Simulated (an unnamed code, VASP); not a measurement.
**Ga2O3: VASP beside the unnamed code**

INCAR

```
ALGO = Normal
EDIFF = 1E-6
ENCUT = 520
GGA = PE
ISIF = 2
ISMEAR = 0
LASPH = True
LCHARG = True
LELF = True
LREAL = False
LVHAR = True
LWAVE = False
NBANDS = 55
NELM = 60
PREC = Accurate
SIGMA = 0.05
```

File KPOINTS:

```
k-points
0
Gamma
  10 10 6
```

POSCAR

```
Ga2O3
1.0
    6.2897048654     -1.5571740902      0.0114924401
    6.2897048654      1.5571740902      0.0114924401
   -1.4167506981      0.0000000000      5.7076941923
Ga O
4 6
Direct
    0.0899134338      0.0899134338      0.7947233208
    0.9100865662      0.9100865662      0.2052766792
    0.6585007301      0.6585007301      0.3141978956
    0.3414992699      0.3414992699      0.6858021044
    0.1634883775      0.1634883775      0.1092060622
    0.8365116225      0.8365116225      0.8907939378
    0.1737013130      0.1737013130      0.5643594347
    0.8262986870      0.8262986870      0.4356405653
    0.4960195697      0.4960195697      0.2566813608
    0.5039804303      0.5039804303      0.7433186392
```

Input for the unnamed code:

```yaml
crystal:
  lattice:
    - [6.2897048654, -1.5571740902, 0.0114924401]
    - [6.2897048654, 1.5571740902, 0.0114924401]
    - [-1.4167506981, 0.0, 5.7076941923]
  atoms:
    - { symbol: Ga, position: [0.0899134338, 0.0899134338, 0.7947233208] }
    - { symbol: Ga, position: [0.9100865662, 0.9100865662, 0.2052766792] }
    - { symbol: Ga, position: [0.6585007301, 0.6585007301, 0.3141978956] }
    - { symbol: Ga, position: [0.3414992699, 0.3414992699, 0.6858021044] }
    - { symbol: O, position: [0.1634883775, 0.1634883775, 0.1092060622] }
    - { symbol: O, position: [0.8365116225, 0.8365116225, 0.8907939378] }
    - { symbol: O, position: [0.173701313, 0.173701313, 0.5643594347] }
    - { symbol: O, position: [0.826298687, 0.826298687, 0.4356405653] }
    - { symbol: O, position: [0.4960195697, 0.4960195697, 0.2566813608] }
    - { symbol: O, position: [0.5039804303, 0.5039804303, 0.7433186392] }
basis:
  ecutwfc: 420
kpoints:
  mp_grid: { grid: [10, 10, 6] }
hamiltonian:
  xc: pbe
scf:
  occupations: { method: gaussian, width: 0.05 }
output:
  forces: true
  stress: true
  eigenvalues: true
```

Change from the starting cell: strain +0.0100 x Voigt [1, 1, 0, 0, 0, 0], atoms carried along.

Alike in both runs: task single point; functional PBE; k mesh 10 × 10 × 6; occupations gaussian, width 0.05 eV; no spin polarisation.

|  | VASP | unnamed code |
| --- | --- | --- |
| version | VASP 6.6.1 | unnamed code |
| potentials or method | VASP PAW PBE potentials, release 64 (Ga_d, O) | scalar-relativistic, plane waves, PAW |
| plane-wave cutoff (eV) | 520 | 420 |
| valence electrons in the cell | 88 | 88 |

```csv
,VASP,unnamed code,unnamed code less VASP
gap on the k mesh at the Fermi level (eV),1.79,1.81,+0.015
least direct gap on the mesh (eV),1.79,1.81,+0.015
pressure (GPa),-2.9,-3.4,-0.57
"traceless stress, the component that is largest in VASP (GPa)",1.91,1.96,+0.052
rms of the force components (eV/Å),0.067,0.072,+0.0044
```

Atom by atom the forces differ by 0.008 eV/Å (rms over components).

Time and hardware:

|  | VASP | unnamed code |
| --- | --- | --- |
| wall time | not given | 30 s |
| run on | 1 core | 2 threads |
| processor | virtual AMD Turin | Arm Neoverse V2 |
| launch command | `mpirun -np 1 vasp_std > vasp.out` | `dft run input.yaml --threads 2 --pin off --max-ram 5120MiB --backend cpu --events-out ev --progress --plain --runs-dir out` |

Each run was timed once on a shared host, so it is rough. A time includes anything else that the run computed. The unnamed code was a development build. These times show the scale of the cost.
